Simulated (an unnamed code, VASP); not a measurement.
## Two plane-wave programs on Mn2AlCu3

Contents of INCAR:

```
  PREC = Accurate
  ENCUT = 600
  EDIFF = 1E-6
  ISMEAR = 0
  SIGMA = 0.1
  LREAL = False
  LASPH = True
  NELM = 150
  ALGO = Normal
  ISIF = 3
  LWAVE = False
  LCHARG = False
  ISPIN = 2
  MAGMOM = 3.98 3.98 0 0 0 0
  LORBIT = 11
  LMAXMIX = 4
  GGA = PE
  IBRION = 2
  NSW = 100
  EDIFFG = -0.01
  KPAR = 4
```

Contents of KPOINTS:

```
regular mesh
0
Gamma
  12 12 6
```

Contents of POSCAR:

```
Mn2AlCu3
1.0
    4.7359141685      0.0000000000      0.0000000000
   -2.3679570842      4.1014219800      0.0000000000
    0.0000000000      0.0000000000      7.5559771504
Mn Al Cu
2 1 3
Direct
    0.0000000000      0.0000000000      0.6640624448
    0.0000000000      0.0000000000      0.3359375552
    0.0000000000      0.0000000000      0.0000000000
    0.5000000000      0.0000000000      0.5000000000
    0.0000000000      0.5000000000      0.5000000000
    0.5000000000      0.5000000000      0.5000000000
```

Input for the unnamed code:

```yaml
crystal:
  lattice:
    - [4.7359141685, 0.0, 0.0]
    - [-2.3679570842, 4.10142198, 0.0]
    - [0.0, 0.0, 7.5559771504]
  atoms:
    - { symbol: Mn, position: [0.0, 0.0, 0.6640624448], spin: 3.98 }
    - { symbol: Mn, position: [0.0, 0.0, 0.3359375552], spin: 3.98 }
    - { symbol: Al, position: [0.0, 0.0, 0.0] }
    - { symbol: Cu, position: [0.5, 0.0, 0.5] }
    - { symbol: Cu, position: [0.0, 0.5, 0.5] }
    - { symbol: Cu, position: [0.5, 0.5, 0.5] }
basis:
  ecutwfc: 420
kpoints:
  mp_grid: { grid: [12, 12, 6] }
hamiltonian:
  xc: pbe
scf:
  occupations: { method: gaussian, width: 0.1 }
output:
  forces: true
  stress: true
  eigenvalues: true
  populations: true
  write_density: true
  write_potential: true
  elf: true
  volumetric_format: npy
magnetization:
  spin_polarized: true
relax:
  adjacent_minimum: "off"
  f_tol: 0.01
  max_steps: 80
  cell: { stress_tol: 0.05 }
```

Alike in both runs: task relaxation of cell and atoms; functional PBE; k mesh 12 × 12 × 6; occupations gaussian, width 0.1 eV; collinear spin.

|  | VASP | unnamed code |
| --- | --- | --- |
| version | VASP 6.6.1 | unnamed code |
| potentials or method | VASP PAW PBE potentials, release 64 (Mn_pv, Al, Cu) | scalar-relativistic, plane waves, PAW |
| plane-wave cutoff (eV) | 600 | 420 |
| valence electrons in the cell | 62 | 90 |

The unnamed code gave:

* gap on the k mesh at the Fermi level, each at its own relaxed structure (eV): none
* net moment per atom (μB): 1.29
* size of the moment on the site where the two differ most (μB): 3.58
* relaxed volume (Å³/atom): 24.42
* relaxed length of the cell vector where the two differ most in proportion (Å): 4.732

**Question.** Estimate VASP's values.

**Answer.** gap on the k mesh at the Fermi level, each at its own relaxed structure (eV): none; net moment per atom (μB): 1.29; size of the moment on the site where the two differ most (μB): 3.69; relaxed volume (Å³/atom): 24.48; relaxed length of the cell vector where the two differ most in proportion (Å): 4.739.

Site moments also hang on the region over which each program counts them. A gap of «none» marks a metal or a gap that the smearing closes. VASP's potentials hold 62 valence electrons a cell and the unnamed code's 90, so a difference there can come from the potentials and not from the codes.

Time and hardware:

- unnamed code: 8.2 min of wall time on 1 thread of an Arm Neoverse V1, started by `dft run input.yaml --threads 1 --pin off --max-ram 2560MiB --backend cpu --events-out ev --progress --plain --runs-dir out`.

Each run was timed once on a shared host, so it is rough. The unnamed code's time covers its whole relaxation, of 4 steps. The unnamed code was a development build.
